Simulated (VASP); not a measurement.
# WC (Fm-3m) in VASP: further runs, part 2 of 2

VASP 6.6.1. The steps go on from the part before.

### Step 3. Single point, PBEsol

This run uses another cell than the first one, of 10.23 Å³/atom.

INCAR

```
PREC = Accurate ; ENCUT = 600
EDIFF = 1E-6 ; ISMEAR = -1
SIGMA = 0.1 ; LREAL = F
LASPH = T ; NELM = 120
ALGO = Normal ; ISIF = 2
LWAVE = F ; LCHARG = F
GGA = PS ; NBANDS = 16
GGA_COMPAT = F
```

KPOINTS

```
regular mesh
0
Gamma
  11 11 11
```

POSCAR

```
WC
1.0
    0.0000000000      2.1705341624      2.1705341624
    2.1705341624      0.0000000000      2.1705341624
    2.1705341624      2.1705341624      0.0000000000
W C
1 1
Direct
    0.0000000000      0.0000000000      0.0000000000
    0.5000000000      0.5000000000      0.5000000000
```

Potentials or basis: VASP PAW PBE potentials, release 64 (W_sv, C).

Run with:

```bash
$ cat potpaw_PBE.64/W_sv/POTCAR potpaw_PBE.64/C/POTCAR > POTCAR
$ mpirun -np 1 vasp_std > vasp.out
```

OUTCAR:

```text
PREC = Accurate
   ENCUT = 600
   EDIFF = 1E-6
   ISMEAR = -1
   LREAL = F
   LASPH = T
   NELM = 120
   ISIF = 2
   GGA = PS

 ion  position               nearest neighbor table
   1  0.000  0.000  0.000-   2 2.17   2 2.17   2 2.17   2 2.17   2 2.17   2 2.17
   2  0.500  0.500  0.500-   1 2.17   1 2.17   1 2.17   1 2.17   1 2.17   1 2.17

  LATTYP: Found a face centered cubic cell.
 ALAT       =     4.3410683248

  Lattice vectors:

 A1 = (   0.0000000000,   2.1705341624,   2.1705341624)
 A2 = (   2.1705341624,   0.0000000000,   2.1705341624)
 A3 = (   2.1705341624,   2.1705341624,   0.0000000000)

Analysis of symmetry for initial positions (statically):
=====================================================================
 Subroutine PRICEL returns:
 Original cell was already a primitive cell.

 Routine SETGRP: Setting up the symmetry group for a
 face centered cubic supercell.

 Subroutine GETGRP returns: Found 48 space group operations
 (whereof 48 operations were pure point group operations)
 out of a pool of 48 trial point group operations.

The static configuration has the point symmetry O_h .

Analysis of symmetry for dynamics (positions and initial velocities):
=====================================================================
 Subroutine PRICEL returns:
 Original cell was already a primitive cell.

 Routine SETGRP: Setting up the symmetry group for a
 face centered cubic supercell.

 Subroutine GETGRP returns: Found 48 space group operations
 (whereof 48 operations were pure point group operations)
 out of a pool of 48 trial point group operations.

The dynamic configuration has the point symmetry O_h .

 Subroutine INISYM returns: Found 48 space group operations
 (whereof 48 operations are pure point group operations),
 and found     1 'primitive' translations

[... 111 lines left out ...]
   IALGO  =     38    algorithm
   IMIX   =      4    mixing-type and parameters
     AMIX     =   0.40;   BMIX     =  1.00
     AMIX_MAG =   1.60;   BMIX_MAG =  1.00
  volume/ion in A,a.u.               =      10.23        69.01
  Fermi-wavevector in a.u.,A,eV,Ry     =   1.568878  2.964749 33.489063  2.461377
  Thomas-Fermi vector in A             =   2.670843
   LORBIT       =      0    0 simple, 1 ext, 2 COOP (PROOUT), +10 PAW based schemes
   GGA     = PS    functional components
   LHFCALC =     F    Hartree Fock is set to
   AEXX    =    0.0000 exact exchange contribution
   IVDW    =     0    specifies the selected vdW correction
   LEPSILON=     F    determine dielectric tensor
   LRPA    =     F    only Hartree local field effects (RPA)
 non-spin polarized calculation
  energy-cutoff  :      600.00
  volume of cell :       20.45
 maximum number of plane-waves:       701
 NGX is ok and might be reduce to    28

 number of electron      18.0000001 magnetization

 Free energy of the ion-electron system (eV)
  ---------------------------------------------------
  ext. energy  EPLUGINS =         0.00000000
  ---------------------------------------------------
  free energy    TOTEN  =       -23.00490182 eV

  energy without entropy =      -22.96492170  energy(sigma->0) =      -22.98491176

 E-fermi :  12.7139     XC(G=0): -14.0113

 val. band max:       12.7010135451   @ k =  -0.2727   0.4545   0.1818
 cond. band min:      12.7233307470   @ k =   0.2727   0.2727   0.0000
 fundamental gap:      0.0223172018
 Fermi energy:        12.7138687396

 k-point     1 :       0.0000    0.0000    0.0000
  band No.  band energies     occupation
      1     -62.6294      2.00000
      2     -26.6235      2.00000
      3     -26.6235      2.00000
      4     -26.6235      2.00000
      5      -3.3261      2.00000
      6       9.8444      2.00000
[... 433 lines left out ...]
      3     -26.7733      2.00000
      4     -26.6555      2.00000
      5      -1.0983      2.00000
      6       5.6633      2.00000
[... 8 lines left out ...]
     15      25.6820      0.00000
     16      26.7420      0.00000

 [... further k-points ...]

------------------------ aborting loop because EDIFF is reached ----------------------------------------

  FORCE on cell =-STRESS in cart. coord.  units (eV):
  Direction    XX          YY          ZZ          XY          YZ          ZX
  --------------------------------------------------------------------------------------
  -------------------------------------------------------------------------------------
  Total        0.3205960      0.3205960      0.3205960     -0.0000000      0.0000000      0.0000000
  in kB       25.1153291     25.1153291     25.1153291     -0.0000000      0.0000000      0.0000000
  external PRESSURE =      25.1153291 kB  Pullay stress =       0.0000000 kB

 VOLUME and BASIS-vectors are now :
 -----------------------------------------------------------------------------
  energy-cutoff  :      600.00
  volume of cell :       20.45
      direct lattice vectors                 reciprocal lattice vectors
     0.000000000  2.170534162  2.170534162    -0.230358042  0.230358042  0.230358042
     2.170534162  0.000000000  2.170534162     0.230358042 -0.230358042  0.230358042
     2.170534162  2.170534162  0.000000000     0.230358042  0.230358042 -0.230358042

 POSITION                                       TOTAL-FORCE (eV/Angst)
 -----------------------------------------------------------------------------------
      0.00000      0.00000      0.00000        -0.000000      0.000000     -0.000000
      2.17053      2.17053      2.17053         0.000000     -0.000000      0.000000
 -----------------------------------------------------------------------------------
    total drift:                               -0.000000      0.000000      0.000000

  FREE ENERGIE OF THE ION-ELECTRON SYSTEM (eV)
  ---------------------------------------------------
  free  energy   TOTEN  =       -23.0049018223 eV

  energy  without entropy=      -22.9649217035  energy(sigma->0) =      -22.98491176
```

Run time: 25 s. Hardware: 1 thread of Intel Xeon 8481C, shared host; peak memory 0.17 GiB.

Results:

```
Free energy            : -23.0049 eV
Pressure               : 2.5 GPa
Band gap on the k mesh : zero (bands 9 and 10 overlap by 3.22 eV)
```

Caveat: the PAW data sets were made with another functional, which shifts forces and pressure a little; spin-orbit coupling is left out, which moves the levels of the heavy elements.

### Step 4. Single point, PBEsol

This run uses another cell than the first one, of 9.91 Å³/atom.

INCAR is that of step 3.

KPOINTS

```
Automatic mesh
0
Gamma
  11 11 11
```

POSCAR

```
WC
1.0
    0.0000000000      2.1479227872      2.1479227872
    2.1479227872      0.0000000000      2.1479227872
    2.1479227872      2.1479227872      0.0000000000
W C
1 1
Direct
    0.0000000000      0.0000000000      0.0000000000
    0.5000000000      0.5000000000      0.5000000000
```

Potentials or basis: VASP PAW PBE potentials, release 64 (W_sv, C).

Run with:

```bash
$ cat potpaw_PBE.64/W_sv/POTCAR potpaw_PBE.64/C/POTCAR > POTCAR
$ mpirun -np 1 vasp_std > vasp.out
```

OUTCAR:

```text
PREC = Accurate
   ENCUT = 600
   EDIFF = 1E-6
   ISMEAR = -1
   LREAL = F
   LASPH = T
   NELM = 120
   ISIF = 2
   GGA = PS

 ion  position               nearest neighbor table
   1  0.000  0.000  0.000-   2 2.15   2 2.15   2 2.15   2 2.15   2 2.15   2 2.15
   2  0.500  0.500  0.500-   1 2.15   1 2.15   1 2.15   1 2.15   1 2.15   1 2.15

  LATTYP: Found a face centered cubic cell.
 ALAT       =     4.2958455744

  Lattice vectors:

 A1 = (   0.0000000000,   2.1479227872,   2.1479227872)
[... 640 lines left out ...]

------------------------ aborting loop because EDIFF is reached ----------------------------------------

  FORCE on cell =-STRESS in cart. coord.  units (eV):
  Direction    XX          YY          ZZ          XY          YZ          ZX
  --------------------------------------------------------------------------------------
  -------------------------------------------------------------------------------------
  Total        1.9730714      1.9730714      1.9730714      0.0000000     -0.0000000      0.0000000
  in kB      159.5024593    159.5024593    159.5024593      0.0000000     -0.0000000      0.0000000
  external PRESSURE =     159.5024593 kB  Pullay stress =       0.0000000 kB

 VOLUME and BASIS-vectors are now :
 -----------------------------------------------------------------------------
  energy-cutoff  :      600.00
  volume of cell :       19.82
      direct lattice vectors                 reciprocal lattice vectors
     0.000000000  2.147922787  2.147922787    -0.232783042  0.232783042  0.232783042
     2.147922787  0.000000000  2.147922787     0.232783042 -0.232783042  0.232783042
     2.147922787  2.147922787  0.000000000     0.232783042  0.232783042 -0.232783042

 POSITION                                       TOTAL-FORCE (eV/Angst)
 -----------------------------------------------------------------------------------
      0.00000      0.00000      0.00000         0.000000      0.000000      0.000000
      2.14792      2.14792      2.14792        -0.000000      0.000000      0.000000
 -----------------------------------------------------------------------------------
    total drift:                                0.000000     -0.000000     -0.000000

  FREE ENERGIE OF THE ION-ELECTRON SYSTEM (eV)
  ---------------------------------------------------
  free  energy   TOTEN  =       -22.9685387417 eV

  energy  without entropy=      -22.9297901220  energy(sigma->0) =      -22.94916443
```

It took 12 s on 1 thread of Intel Xeon 8481C, shared host; peak memory 0.15 GiB.

What came out:

```
Free energy            : -22.9685 eV
Pressure               : 16.0 GPa
Band gap on the k mesh : zero (bands 9 and 10 overlap by 3.37 eV)
```

Caveat: the cell stands under pressure; the PAW data sets were made with another functional, which shifts forces and pressure a little; spin-orbit coupling is left out, which moves the levels of the heavy elements.

### Step 5. The runs side by side

| cell | gap on the mesh (eV) | pressure (GPa) |
| --- | --- | --- |
| a = 3.101 Å, angles 60.0°, 2 atoms | none | -8.9 |
| a = 3.070 Å, angles 60.0°, 2 atoms | none | 2.5 |
| a = 3.038 Å, angles 60.0°, 2 atoms | none | 16.0 |

Alike in all rows: task single point; level PBEsol; potentials or basis VASP PAW PBE potentials, release 64 (W_sv, C); no spin polarisation; k mesh 11 × 11 × 11; cutoff (eV) 600; smearing fermi-dirac 0.1 eV.

Caveats: the PAW data sets were made with another functional, which shifts forces and pressure a little; spin-orbit coupling is left out, which moves the levels of the heavy elements; the cell stands under tension (at least some runs); the cell stands under pressure (at least some runs).

Total energies depend on the potentials used, so only differences within one code and one set of settings carry meaning.

The gap in the log of VASP goes by the Fermi energy; the results here count the filled bands.